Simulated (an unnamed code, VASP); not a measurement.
**One calculation of MoS2, two programs**

```xyz
3
Lattice="1.5920 0.9191 6.1639 -1.5920 0.9191 6.1639 0.0000 -1.8383 6.1639" Properties=species:S:1:pos:R:3 pbc="T T T"
Mo    0.0000    0.0000    0.0000
S     0.0000    0.0000   13.8392
S     0.0000    0.0000   10.8158
```

Change from the starting cell: volume scaled by 1.02, PAW files.

Alike in both runs: task electric field gradients; functional LDA; k mesh 15 × 15 × 15; occupations fermi-dirac, width 0.05 eV; no spin polarisation.

|  | VASP | unnamed code |
| --- | --- | --- |
| version | VASP 6.6.1 | unnamed code |
| potentials or method | VASP PAW LDA potentials, release 64 (Mo_sv, S) | PAW with the unnamed code's default frozen-core files, scalar-relativistic |
| plane-wave cutoff (eV) | 520 | 420 |
| valence electrons in the cell | 26 | 26 |

The unnamed code gave:

| Quantity | Value |
| --- | --- |
| pressure (GPa) | -1.7 |
| traceless stress, the component that is largest in VASP (GPa) | 4.53 |
| rms of the force components (eV/Å) | 0.220 |
| size of Vzz on the site where it differs most (V/Å²) | 90.1 |

Task: Which values does VASP return?

Result: Pressure (GPa): -1.6; traceless stress, the component that is largest in VASP (GPa): 4.49; rms of the force components (eV/Å): 0.227; size of Vzz on the site where it differs most (V/Å²): 94.1.

LDA's correlation is that of Perdew and Zunger in VASP and of Perdew and Wang (1992) in the unnamed code. Atom by atom the forces differ by 0.007 eV/Å (rms over components).

Time and hardware:

|  | VASP | unnamed code |
| --- | --- | --- |
| wall time | not given | 19 s |
| run on | 1 core | 1 thread |
| processor | virtual AMD Turin | Intel Xeon Platinum 8488C (Sapphire Rapids) |
| launch command | `mpirun -np 1 vasp_std > vasp.out` | `dft run input.yaml --threads 1 --pin off --max-ram 4096MiB --backend cpu --events-out ev --progress --plain --runs-dir out` |

Each time is that of a single run on a host shared with other jobs, which can slow it. A time includes anything else that the run computed. The unnamed code was a development build.
